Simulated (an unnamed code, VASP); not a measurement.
SrLi6: VASP beside the unnamed code

INCAR

```
SYSTEM = SrLi6
  ALGO = Fast
  EDIFF = 1E-7
  EDIFFG = -0.01
  ENCUT = 600
  GGA = PE
  IBRION = 2
  ISIF = 3
  ISMEAR = 0
  LASPH = .TRUE.
  LCHARG = .FALSE.
  LREAL = .FALSE.
  LWAVE = .FALSE.
  NELM = 80
  NSW = 100
  PREC = Accurate
  SIGMA = 0.1
```

Contents of KPOINTS:

```
k-points
0
G
  12 12 4
  0 0 0
```

POSCAR

```
SrLi6
1.0
    3.5543367916      0.0000000000      0.0000000000
   -1.7771683958      3.0781459551      0.0000000000
    0.0000000000      0.0000000000     17.2823846914
Li Sr
6 1
Direct
    0.3333333333      0.6666666667      0.5657217263
    0.6666666667      0.3333333333      0.6966296656
    0.3333333333      0.6666666667      0.8289198841
    0.6666666667      0.3333333333      0.1710801159
    0.3333333333      0.6666666667      0.3033703344
    0.6666666667      0.3333333333      0.4342782737
    0.0000000000      0.0000000000      0.0000000000
```

Input for the unnamed code:

```yaml
crystal:
  lattice:
    - [3.5543367916, 0.0, 0.0]
    - [-1.7771683958, 3.0781459551, 0.0]
    - [0.0, 0.0, 17.2823846914]
  atoms:
    - { symbol: Li, position: [0.3333333333, 0.6666666667, 0.5657217263] }
    - { symbol: Li, position: [0.6666666667, 0.3333333333, 0.6966296656] }
    - { symbol: Li, position: [0.3333333333, 0.6666666667, 0.8289198841] }
    - { symbol: Li, position: [0.6666666667, 0.3333333333, 0.1710801159] }
    - { symbol: Li, position: [0.3333333333, 0.6666666667, 0.3033703344] }
    - { symbol: Li, position: [0.6666666667, 0.3333333333, 0.4342782737] }
    - { symbol: Sr, position: [0.0, 0.0, 0.0] }
basis:
  ecutwfc: 420
kpoints:
  mp_grid: { grid: [12, 12, 4] }
hamiltonian:
  xc: pbe
scf:
  occupations: { method: gaussian, width: 0.1 }
output:
  forces: true
  stress: true
  eigenvalues: true
  write_density: true
  write_potential: true
  elf: true
  volumetric_format: npy
relax:
  adjacent_minimum: "off"
  f_tol: 0.01
  max_steps: 80
  cell: { stress_tol: 0.05 }
```

Alike in both runs: task relaxation of cell and atoms; functional PBE; k mesh 12 × 12 × 4; occupations gaussian, width 0.1 eV; no spin polarisation.

```csv
,VASP,unnamed code
version,VASP 6.6.1,unnamed code
potentials or method,"VASP PAW PBE potentials, release 64 (Li_sv, Sr_sv)","scalar-relativistic, plane waves, PAW"
plane-wave cutoff (eV),600,420
valence electrons in the cell,28,28
```

|  | VASP | unnamed code | unnamed code less VASP |
| --- | --- | --- | --- |
| gap on the k mesh at the Fermi level, each at its own relaxed structure (eV) | none | none | - |
| relaxed volume (Å³/atom) | 26.85 | 27.01 | +0.159 |
| relaxed length of the cell vector where the two differ most in proportion (Å) | 3.545 | 3.554 | +0.0090 |

A gap of «none» marks a metal or a gap that the smearing closes.

Noted on VASP's run: the cutoff is under 1.25 times that of the potentials, so the pressure is a little rough.

How long it took:

- unnamed code: 92 s of wall time on 1 thread of an Intel Xeon at 2.5 GHz (Skylake/Cascade Lake), started by `dft run input.yaml --threads 1 --pin off --max-ram 2560MiB --backend cpu --events-out ev --progress --plain --runs-dir out`.

Each time is that of a single run on a shared host, so it is rough. The unnamed code's time covers its whole relaxation, of 2 steps. The unnamed code was a development build. These times show the scale of the cost.
